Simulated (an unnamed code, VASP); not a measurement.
# One calculation of B4Ru, two programs

INCAR

```
PREC = Accurate
ENCUT = 600
EDIFF = 1E-6
ISMEAR = 0
SIGMA = 0.1
LREAL = F
LASPH = T
NELM = 80
ALGO = Normal
ISIF = 3
LWAVE = F
LCHARG = F
GGA = PE
IBRION = 2
NSW = 90
EDIFFG = -0.04
```

KPOINTS

```
Automatic mesh
0
Gamma
  6 6 2
```

The input POSCAR:

```
B4Ru
1.0
    2.8959096256      0.0229518149     -0.0308412428
    1.4421723860     -3.5483610026     -0.0045578535
   -0.0009151905     -0.0093454334     -7.9104656533
B Ru
8 2
Direct
    0.1497555193      0.6995746640      0.1556337389
    0.1486737402      0.6917065676      0.6568984790
    0.7004336766      0.5873062260      0.3078371613
    0.6926176649      0.5892873790      0.8007007196
    0.2873665275      0.4179133878      0.4932959475
    0.3097798264      0.4162855951      0.9947406077
    0.8630543376      0.2977367462      0.1485419518
    0.8523557690      0.2977218788      0.6404817125
    0.0011489772      0.0018372233      0.9011525067
    0.9948139611      0.0006303323      0.4007171751
```

Input for the unnamed code:

```yaml
crystal:
  lattice:
    - [2.8959096256, 0.0229518149, -0.0308412428]
    - [1.442172386, -3.5483610026, -0.0045578535]
    - [-0.0009151905, -0.0093454334, -7.9104656533]
  atoms:
    - { symbol: B, position: [0.1497555193, 0.699574664, 0.1556337389] }
    - { symbol: B, position: [0.1486737402, 0.6917065676, 0.656898479] }
    - { symbol: B, position: [0.7004336766, 0.587306226, 0.3078371613] }
    - { symbol: B, position: [0.6926176649, 0.589287379, 0.8007007196] }
    - { symbol: B, position: [0.2873665275, 0.4179133878, 0.4932959475] }
    - { symbol: B, position: [0.3097798264, 0.4162855951, 0.9947406077] }
    - { symbol: B, position: [0.8630543376, 0.2977367462, 0.1485419518] }
    - { symbol: B, position: [0.852355769, 0.2977218788, 0.6404817125] }
    - { symbol: Ru, position: [0.0011489772, 0.0018372233, 0.9011525067] }
    - { symbol: Ru, position: [0.9948139611, 0.0006303323, 0.4007171751] }
basis:
  ecutwfc: 420
kpoints:
  mp_grid: { grid: [6, 6, 2] }
hamiltonian:
  xc: pbe
scf:
  occupations: { method: gaussian, width: 0.1 }
  lower_state_search: "off"
output:
  forces: true
  stress: true
  eigenvalues: true
relax:
  adjacent_minimum: "off"
  f_tol: 0.04
  max_steps: 70
  cell: { stress_tol: 0.4 }
```

Change from the starting cell: the structure that the rattled cell fell into.

Alike in both runs: task relaxation of cell and atoms; functional PBE; k mesh 6 × 6 × 2; occupations gaussian, width 0.1 eV; no spin polarisation.

|  | VASP | unnamed code |
| --- | --- | --- |
| version | VASP 6.6.1 | unnamed code |
| potentials or method | VASP PAW PBE potentials, release 64 (B, Ru_pv) | scalar-relativistic, plane waves, PAW |
| plane-wave cutoff (eV) | 600 | 420 |
| valence electrons in the cell | 52 | 56 |

```csv
,VASP,unnamed code,unnamed code less VASP
"gap on the k mesh at the Fermi level, each at its own relaxed structure (eV)",none,none,-
relaxed volume (Å³/atom),8.15,8.15,+0.004
relaxed length of the cell vector where the two differ most in proportion (Å),2.877,2.878,+0.0012
```

A gap of «none» marks a metal or a gap that the smearing closes. VASP's potentials hold 52 valence electrons a cell and the unnamed code's 56, so a difference there can come from the potentials and not from the codes.

The k mesh is coarse, so the values compare programs but aren't converged.

Run times:

- unnamed code: 110 s of wall time on 1 thread of an Intel Xeon at 2.5 GHz (Skylake/Cascade Lake), started by `dft run input.yaml --threads 1 --pin off --max-ram 2560MiB --backend cpu --events-out ev --progress --plain --runs-dir out`.

Each run was timed once on a shared host, so it is rough. The unnamed code's time covers its whole relaxation, of 6 steps. The unnamed code was a development build.
